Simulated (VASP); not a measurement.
Write the native input for VASP 6.6.1 that does the following.

```
Task                   : single point
Functional             : PBEsol
Potentials or basis    : VASP PAW PBE potentials, release 64 (Sc_sv, Al)
Cutoff                 : 520 eV
k mesh                 : 14 × 14 × 14
Occupations            : gaussian, width 0.1 eV
Spin                   : no spin polarisation
Dipole correction      : no
Further INCAR settings : ALGO = Normal; EDIFF = 1e-07; NBANDS = 18
```

The structure of ScAl3 lies in POSCAR:

```
ScAl3
1.0
    3.8270206983      0.0000000000      0.0000000000
    0.0000000000      3.8270206983      0.0000000000
    0.0000000000      0.0000000000      3.8270206983
Sc Al
1 3
Direct
    0.0000000000      0.0000000000      0.0000000000
    0.5000000000      0.0000000000      0.5000000000
    0.0000000000      0.5000000000      0.5000000000
    0.5000000000      0.5000000000      0.0000000000
```

This cell differs from its parent crystal: equal strain along all axes, cell held: -6.0 %.

One way to write it, as run:

INCAR

```
SYSTEM = ScAl3
ALGO = Normal
EDIFF = 1E-7
ENCUT = 520
GGA = PS
ISIF = 2
ISMEAR = 0
LASPH = .TRUE.
LCHARG = .FALSE.
LREAL = .FALSE.
LWAVE = .FALSE.
NBANDS = 18
NELM = 60
PREC = Accurate
SIGMA = 0.1
```

KPOINTS

```
k-points
0
G
  14 14 14
  0 0 0
```

Potentials or basis: VASP PAW PBE potentials, release 64 (Sc_sv, Al).

Launch:

```console
$ cat potpaw_PBE.64/Sc_sv/POTCAR potpaw_PBE.64/Al/POTCAR > POTCAR
$ mpirun -np 1 vasp_std > vasp.out
```

It gave:

```
Pressure               : 25.0 GPa
Band gap on the k mesh : zero (bands 10 and 11 overlap by 4.43 eV)
```

Caveat: the cell differs from its parent crystal (equal strain along all axes, cell held: -6.0 %); the cell stands under pressure; the PAW data sets were made with another functional, which shifts forces and pressure a little.

It took 40 s on 1 thread of Intel(R) Xeon(R) 6975P-C (Granite Rapids), with other jobs on the host, peak memory 0.24 GiB.
